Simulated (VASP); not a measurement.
Input of a VASP 6.6.1 run:

INCAR

```
PREC = Accurate ; ENCUT = 520
EDIFF = 1E-8 ; ISMEAR = -1
SIGMA = 0.01 ; LREAL = Auto
LASPH = T ; NELM = 150
ALGO = Normal ; ISIF = 2
LWAVE = F ; LCHARG = F
ISPIN = 2 ; MAGMOM = 0 0 0 0 0 0 0 0 0 0 0 0 0 0 0 0 0 0 0 0 0 0 0 0 0 0 0 0 0 0 0 0 0.01 0 0 0 0 0 0 0 0 0 0 0 0 0 0 0 0 0 0 0 0 0 0 0 0.01 0 0 0 0 0 0 0 0 0 0 0 0 0 0 0 0 0 0 0 0 0 0 0 0 0 0 0 0 0 0 0 0 0 0 0 0 0 0 0 0 0 0 0 0 0 0 0 0 0 0 0 0 0 0 0 0 0 0 0 0 0 0 0 0 0 0.01 0 0 0.02 0 0.03 0.02 0 0 0 0 0 0 0 0 0 0 0 0 0 0 0 0 0 0.01 0 0 0.02 0 0.03 0 0 0.02 0 0.07 0.01 0 0.01 0 0 0 0 0 0 0 0 0 0 0 0 0 0 0 0.02 0 0 0 0 0 0.01 0 0.01 0 0 0 0 0 0 0.03
LORBIT = 11 ; NUPDOWN = 1.0
GGA = PE ; LEFG = T
NELECT = 771.0 ; NBANDS = 491
NCORE = 2
```

File KPOINTS:

```
Automatic mesh
0
Gamma
  1 1 1
```

POSCAR

```
Al95CdN95
1.0
   12.5190278256      0.0000001155      0.0000000000
   -6.2595140128     10.8417960699      0.0000000000
    0.0000000000      0.0000000000     15.0522098894
Al N Cd
95 95 1
Direct
    0.1660010618      0.0828856534      0.1664757348
    0.0832668047      0.1668123917      0.3329750110
    0.1649231343      0.0820824256      0.5001280986
    0.0828707529      0.1661354333      0.6667378680
    0.1658406001      0.0826733728      0.8334912650
    0.0830965897      0.1665145258      0.9998538912
[... 183 lines left out ...]
    0.8332899293      0.9164440250      0.7935866423
    0.6545346146      0.5589152944      0.4942557373
```

Potentials or basis: VASP PAW PBE potentials, release 64 (Al, N, Cd).

Run with:

```bash
$ cat potpaw_PBE.64/Al/POTCAR potpaw_PBE.64/N/POTCAR potpaw_PBE.64/Cd/POTCAR > POTCAR
$ mpirun -np 8 vasp_std > vasp.out
```

Problem. What does it give for the largest force?

Solution. 0.101 eV/Å.

Caveat: the k points lie up to 0.58 Å⁻¹ apart; the cell carries a net charge on a neutralising background, which shifts energy and pressure; without QUAD_EFG the Cq values of the log hold for a quadrupole moment of 1 mb, not for the nuclei; the total moment is fixed, so each spin has its own Fermi level and the state may be an excited one.

The VASP run behind this (191 atoms in its input) took 18 min of wall time on 8 MPI ranks of Intel Xeon Platinum 8488C (Sapphire Rapids). The host was shared, so the time is rough.
